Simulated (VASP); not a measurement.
# Ga3SbSe4: single point with PBE

The system is Ga3SbSe4.

```
Ga Sb Se
1.0
     6.74282    0.00000    0.00000
     0.00000    6.74282    0.00000
     0.00000    0.00000    6.74282
Ga Sb Se
3 1 4
Direct
  0.50000 0.00000 0.00000
  0.00000 0.50000 0.00000
  0.00000 0.00000 0.50000
  0.00000 0.00000 0.00000
  0.23046 0.23046 0.23046
  0.23046 0.76954 0.76954
  0.76954 0.76954 0.23046
  0.76954 0.23046 0.76954
```

The cell was generated, and may not be a known phase.

| Property | Result |
| --- | --- |
| Program | VASP 6.6.1 |
| Task | single point |
| Functional | PBE |
| Potentials or basis | VASP PAW PBE potentials, release 64 (Ga_d, Sb, Se) |
| Cutoff | 500 eV |
| k mesh | 2 × 2 × 2 |
| Occupations | gaussian, width 0.15 eV |
| Spin | no spin polarisation |

```json
{
 "Pressure": "0.8 GPa",
 "Largest force": "0.013 eV/Å",
 "Band gap on the k mesh": "zero (bands 34 and 35 overlap by 1.19 eV)"
}
```

Forces on the atoms (eV/Å):
```
Ga   0.000  0.000  0.000
Ga   0.000  0.000  0.000
Ga   0.000  0.000  0.000
Sb   0.000  0.000  0.000
Se   0.007  0.007  0.007
Se   0.007 -0.007 -0.007
Se  -0.007 -0.007  0.007
Se  -0.007  0.007 -0.007
```

Levels at points of the mesh, in eV from the Fermi level:
```
           k point  band 31  band 32  band 33  band 34  band 35  band 36  band 37  band 38
(0.00, 0.00, 0.00)    -2.42    -2.42    -0.68     0.19     0.19     0.84     0.84     0.84
(0.50, 0.00, 0.00)    -2.59    -1.79    -0.37    -0.08     0.58     0.86     1.62     1.62
(0.50, 0.50, 0.00)    -2.56    -0.94    -0.81    -0.81     0.09     1.24     1.73     1.73
(0.50, 0.50, 0.50)    -2.60    -1.39    -1.39    -1.39    -1.01     1.68     1.68     1.68
```

Wall time 94 s on 1 thread of Intel(R) Xeon(R) Processor (Emerald Rapids), on a shared host, peak memory 0.36 GiB.

Caveat: the k points lie up to 0.47 Å⁻¹ apart, too coarse for converged energies and pressures of a metal; spin-orbit coupling is left out, which moves the levels of the heavy elements.
